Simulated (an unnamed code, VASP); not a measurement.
One calculation of Ni2Cl, two programs

```xyz
6
Lattice="0.0000 3.5219 3.5219 3.5219 0.0000 3.5219 3.5219 3.5219 0.0000" Properties=species:S:1:pos:R:3 pbc="T T T"
Ni    0.8805    0.8805    0.8805
Ni    0.8805    2.6414    2.6414
Ni    2.6414    2.6414    0.8805
Ni    2.6414    0.8805    2.6414
Cl    3.5219    3.5219    3.5219
Cl    5.2828    5.2828    5.2828
```

Change from the starting cell: species swapped into the TmNi2 type (Fd-3m, No. 227).

Alike in both runs: functional PBE; k mesh 4 × 4 × 4; occupations gaussian, width 0.1 eV; collinear spin.

The unnamed code relaxed the structure, and its values are those at the end. VASP's run is a single point on that final structure, the one shown.

```csv
,VASP,unnamed code
version,VASP 6.6.1,unnamed code
potentials or method,"VASP PAW PBE potentials, release 64 (Ni, Cl)","scalar-relativistic, plane waves, PAW"
plane-wave cutoff (eV),520,420
valence electrons in the cell,54,86
```

```tsv
	VASP	unnamed code	unnamed code less VASP
gap on the k mesh at the Fermi level (eV)	none	none	-
pressure (GPa)	-0.1	0.0	+0.10
net moment per atom (μB)	0.52	0.57	+0.050
size of the moment on the site where the two differ most (μB)	0.77	0.84	+0.071
```

Site moments also hang on the region over which each program counts them. A gap of «none» marks a metal or a gap that the smearing closes. VASP's potentials hold 54 valence electrons a cell and the unnamed code's 86, so a difference there can come from the potentials and not from the codes.

The k mesh is coarse, so the values compare programs but aren't converged.

Time and hardware:

|  | unnamed code | VASP |
| --- | --- | --- |
| wall time | 36 s | not given |
| run on | 1 thread | 1 core |
| processor | Arm Neoverse V2 | virtual AMD Turin |
| launch command | `dft run input.yaml --threads 1 --pin off --max-ram 2560MiB --backend cpu --events-out ev --progress --plain --runs-dir out` | `mpirun -np 1 vasp_std > vasp.out` |

Each run was timed once on a host shared with other jobs, which can slow it. The unnamed code's time covers its whole relaxation, of 5 steps. The unnamed code was a development build.
